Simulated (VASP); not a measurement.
Set up this calculation in VASP 6.6.1, as the native input.

```yaml
Task: single point
Functional: PBE
Potentials_or_basis: VASP PAW PBE potentials, release 64 (Co, Al)
Cutoff: 520 eV
k_mesh: 15 × 15 × 15
Occupations: fermi-dirac, width 0.05 eV
Spin: no spin polarisation
Dipole_correction: no
k_mesh_for_the_DOS: 23 × 23 × 23
Occupations_for_the_DOS: tetrahedron
Further_INCAR_settings: ALGO = Normal; EDIFF = 1e-07; NBANDS = 13
```

The system is AlCo (rocksalt type).

```xyz
2
Lattice="0.0000 2.2945 2.2945 2.2945 0.0000 2.2945 2.2945 2.2945 0.0000" Properties=species:S:1:pos:R:3 pbc="T T T"
Co    0.0000    0.0000    0.0000
Al    2.2945    2.2945    2.2945
```

One way to write it, as run:

POSCAR

```
AlCo
1.0
    0.0000000000      2.2944755942      2.2944755942
    2.2944755942      0.0000000000      2.2944755942
    2.2944755942      2.2944755942      0.0000000000
Co Al
1 1
Direct
    0.0000000000      0.0000000000      0.0000000000
    0.5000000000      0.5000000000      0.5000000000
```

INCAR.step1

```
SYSTEM = AlCo
  ALGO = Normal
  EDIFF = 1E-7
  ENCUT = 520
  GGA = PE
  ISIF = 2
  ISMEAR = -1
  LASPH = .TRUE.
  LCHARG = .TRUE.
  LMAXMIX = 4
  LREAL = .FALSE.
  LWAVE = .FALSE.
  NBANDS = 13
  NELM = 80
  PREC = Accurate
  SIGMA = 0.05
```

KPOINTS.step1

```
k-points
0
G
  15 15 15
  0 0 0
```

INCAR.step2

```
SYSTEM = AlCo
  ALGO = Normal
  EDIFF = 1E-7
  ENCUT = 520
  GGA = PE
  ICHARG = 11
  ISIF = 2
  ISMEAR = -5
  LASPH = .TRUE.
  LCHARG = .FALSE.
  LMAXMIX = 4
  LORBIT = 10
  LREAL = .FALSE.
  LWAVE = .FALSE.
  NBANDS = 13
  NEDOS = 1001
  NELM = 80
  PREC = Accurate
  SIGMA = 0.05
```

KPOINTS.step2

```
k-points
0
G
  23 23 23
  0 0 0
```

Potentials or basis: VASP PAW PBE potentials, release 64 (Co, Al).

Launch:

```bash
$ cat potpaw_PBE.64/Co/POTCAR potpaw_PBE.64/Al/POTCAR > POTCAR
$ cp INCAR.step1 INCAR
$ cp KPOINTS.step1 KPOINTS
$ mpirun -np 1 vasp_std > vasp.out
$ cp INCAR.step2 INCAR
$ cp KPOINTS.step2 KPOINTS
$ mpirun -np 1 vasp_std > vasp.out
```

It gave:

| Quantity | Value |
| --- | --- |
| Valence electrons inside the program's atomic spheres | Co 8.58; Al 0.90 |

Caveat: the run has no spin polarisation.

Wall time 91 s on 1 thread of Intel Xeon 8259CL (shared host), peak memory 0.24 GiB.
